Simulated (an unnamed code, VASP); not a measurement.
**Two plane-wave programs on SrAlO4**

INCAR

```
SYSTEM = SrAlO4
PREC     = Accurate       ! precision mode
ENCUT    = 600            ! plane-wave cutoff, eV
EDIFF    = 1E-7           ! SCF threshold, eV
ISMEAR   = 0              ! smearing method
SIGMA    = 0.2            ! smearing width, eV
LREAL    = .FALSE.        ! projectors in reciprocal space
LASPH    = .TRUE.         ! aspherical terms in the spheres
NELM     = 120            ! most SCF steps
ALGO     = Normal         ! electronic algorithm
ISIF     = 3              ! what is computed and relaxed
LWAVE    = .FALSE.        ! write WAVECAR
LCHARG   = .FALSE.        ! write CHGCAR
GGA      = PE             ! functional
IBRION   = 2              ! ionic algorithm
NSW      = 36             ! ionic steps
EDIFFG   = -0.08          ! ionic threshold
GGA_COMPAT= .FALSE.      
NELMIN   = 4
```

Contents of KPOINTS:

```
Automatic mesh
0
G
  4 4 4
  0 0 0
```

File POSCAR:

```
SrAlO4
1.0
   -2.7370378400      2.7370378400      3.2696690200
    2.7370378400     -2.7370378400      3.2696690200
    2.7370378400      2.7370378400     -3.2696690200
Sr Al O
1 1 4
Direct
    0.5000000000      0.5000000000      0.0000000000
    0.0000000000      0.0000000000      0.0000000000
    0.1253580500      0.6253580500      0.5000000000
    0.6253580500      0.1253580500      0.5000000000
    0.8746419500      0.3746419500      0.5000000000
    0.3746419500      0.8746419500      0.5000000000
```

Input for the unnamed code:

```yaml
crystal:
  lattice:
    - [-2.73703784, 2.73703784, 3.26966902]
    - [2.73703784, -2.73703784, 3.26966902]
    - [2.73703784, 2.73703784, -3.26966902]
  atoms:
    - { symbol: Sr, position: [0.5, 0.5, 0.0] }
    - { symbol: Al, position: [0.0, 0.0, 0.0] }
    - { symbol: O, position: [0.12535805, 0.62535805, 0.5] }
    - { symbol: O, position: [0.62535805, 0.12535805, 0.5] }
    - { symbol: O, position: [0.87464195, 0.37464195, 0.5] }
    - { symbol: O, position: [0.37464195, 0.87464195, 0.5] }
basis:
  ecutwfc: 420
kpoints:
  mp_grid: { grid: [4, 4, 4] }
hamiltonian:
  xc: pbe
scf:
  occupations: { method: gaussian, width: 0.2 }
  lower_state_search: "off"
output:
  forces: true
  stress: true
  eigenvalues: true
relax:
  adjacent_minimum: "off"
  f_tol: 0.08
  max_steps: 16
  cell: { stress_tol: 0.8 }
```

Alike in both runs: task relaxation of cell and atoms; functional PBE; k mesh 4 × 4 × 4; occupations gaussian, width 0.2 eV; no spin polarisation.

|  | VASP | unnamed code |
| --- | --- | --- |
| version | VASP 6.6.1 | unnamed code |
| potentials or method | VASP PAW PBE potentials, release 64 (Sr_sv, Al, O) | scalar-relativistic, plane waves, PAW |
| plane-wave cutoff (eV) | 600 | 420 |
| valence electrons in the cell | 37 | 37 |

|  | VASP | unnamed code | unnamed code less VASP |
| --- | --- | --- | --- |
| gap on the k mesh at the Fermi level, each at its own relaxed structure (eV) | none | none | - |
| relaxed volume (Å³/atom) | 12.98 | 12.97 | -0.018 |
| relaxed length of the cell vector where the two differ most in proportion (Å) | 4.998 | 4.995 | -0.0022 |

A gap of «none» marks a metal or a gap that the smearing closes.

The k mesh is coarse, so the values compare programs but aren't converged. Noted on VASP's run: the volume moved by over 15 %.

How long it took:

- unnamed code: 42 s of wall time on 1 thread of an Intel Xeon Platinum 8259CL (Skylake/Cascade Lake), started by `dft run input.yaml --threads 1 --pin off --max-ram 2560MiB --backend cpu --events-out ev --progress --plain --runs-dir out`.

Each time is that of a single run on a host shared with other jobs, which can slow it. The unnamed code's time covers its whole relaxation, of 13 steps. The unnamed code was a development build.
